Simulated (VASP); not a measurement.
Set up this calculation in VASP 6.6.1, as the native input.

```
Task                   : single point
Functional             : LDA
Potentials or basis    : VASP PAW LDA potentials, release 64 (Mg_sv, O)
Cutoff                 : 840 eV
k mesh                 : 4 × 4 × 4
Occupations            : gaussian, width 0.05 eV
Spin                   : no spin polarisation
Dipole correction      : no
Further INCAR settings : ALGO = Normal; EDIFF = 1e-06; NBANDS = 15
```

The structure of MgO lies in POSCAR:

```
MgO
1.0
    0.0000000000      2.1241500000      2.1241500000
    2.1241500000      0.0000000000      2.1241500000
    2.1241500000      2.1241500000      0.0000000000
Mg O
1 1
Direct
    0.0000000000      0.0000000000      0.0000000000
    0.5000000000      0.5000000000      0.5000000000
```

The input as run:

INCAR

```
  PREC = Accurate
  ENCUT = 840
  EDIFF = 1E-6
  ISMEAR = 0
  SIGMA = 0.05
  LREAL = F
  LASPH = T
  NELM = 120
  ALGO = Normal
  ISIF = 2
  LWAVE = F
  LCHARG = F
  GGA = CA
  NBANDS = 15
  GGA_COMPAT = F
```

KPOINTS

```
Automatic mesh
0
Gamma
  4 4 4
```

Potentials or basis: VASP PAW LDA potentials, release 64 (Mg_sv, O).

Command:

```bash
$ cat potpaw_LDA.64/Mg_sv/POTCAR potpaw_LDA.64/O/POTCAR > POTCAR
$ mpirun -np 1 vasp_std > vasp.out
```

Results of the run:

- Pressure: -9.2 GPa
- Band gap on the k mesh: 4.41 eV

Caveat: the k points lie up to 0.64 Å⁻¹ apart.

It took 3.9 s on 1 thread of AMD EPYC 7R13 Processor (Zen 3), on a shared host, peak memory 0.1 GiB.
